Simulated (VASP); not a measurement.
Write the native input for VASP 6.6.1 that does the following.

```yaml
Task: relaxation of shape and atoms at fixed volume
Functional: PBE
Potentials_or_basis: VASP PAW PBE potentials, release 64 (Si, F)
Cutoff: 600 eV
k_mesh: 12 × 12 × 6
Occupations: gaussian, width 0.02 eV
Spin: no spin polarisation
Dipole_correction: no
Further_INCAR_settings: ALGO = Normal; EDIFF = 1e-07; IBRION = 2; EDIFFG = -0.01; NSW = 50; ISIF = 4
```

The structure of SiF lies in POSCAR:

```
SiF
1.0
    4.0120601293      0.0000000000      0.0000000000
   -2.0060300646      3.4745459935      0.0000000000
    0.0000000000      0.0000000000      6.5005706201
Si F
2 2
Direct
    0.6666666667      0.3333333333      0.9457946172
    0.3333333333      0.6666666667      0.0542053828
    0.6666666667      0.3333333333      0.6929764234
    0.3333333333      0.6666666667      0.3070235766
```

One way to write it, as run:

INCAR

```
PREC     = Accurate       # precision mode
ENCUT    = 600            # plane-wave cutoff, eV
EDIFF    = 1E-7           # SCF threshold, eV
ISMEAR   = 0              # smearing method
SIGMA    = 0.02           # smearing width, eV
LREAL    = F              # projectors in reciprocal space
LASPH    = T              # aspherical terms in the spheres
NELM     = 80             # most SCF steps
ALGO     = Normal         # electronic algorithm
ISIF     = 4              # what is computed and relaxed
LWAVE    = F              # write WAVECAR
LCHARG   = F              # write CHGCAR
GGA      = PE             # functional
IBRION   = 2              # ionic algorithm
NSW      = 50             # ionic steps
EDIFFG   = -0.01          # ionic threshold
```

KPOINTS

```
regular mesh
0
Gamma
  12 12 6
```

Potentials or basis: VASP PAW PBE potentials, release 64 (Si, F).

Command:

```bash
$ cat potpaw_PBE.64/Si/POTCAR potpaw_PBE.64/F/POTCAR > POTCAR
$ mpirun -np 1 vasp_std > vasp.out
```

Results of the run:

```yaml
Energy_gained_by_relaxing: 2.4 meV/atom
Ionic_steps: 11
Pressure_after_relaxing: -0.4 GPa
Largest_force_after_relaxing: 0.005 eV/Å
Band_gap_on_the_k_mesh: 0.61 eV
```

Run time: 7.6 min on 1 thread of Intel(R) Xeon(R) 6975P-C (Granite Rapids), with other jobs on the host, peak memory 0.31 GiB.
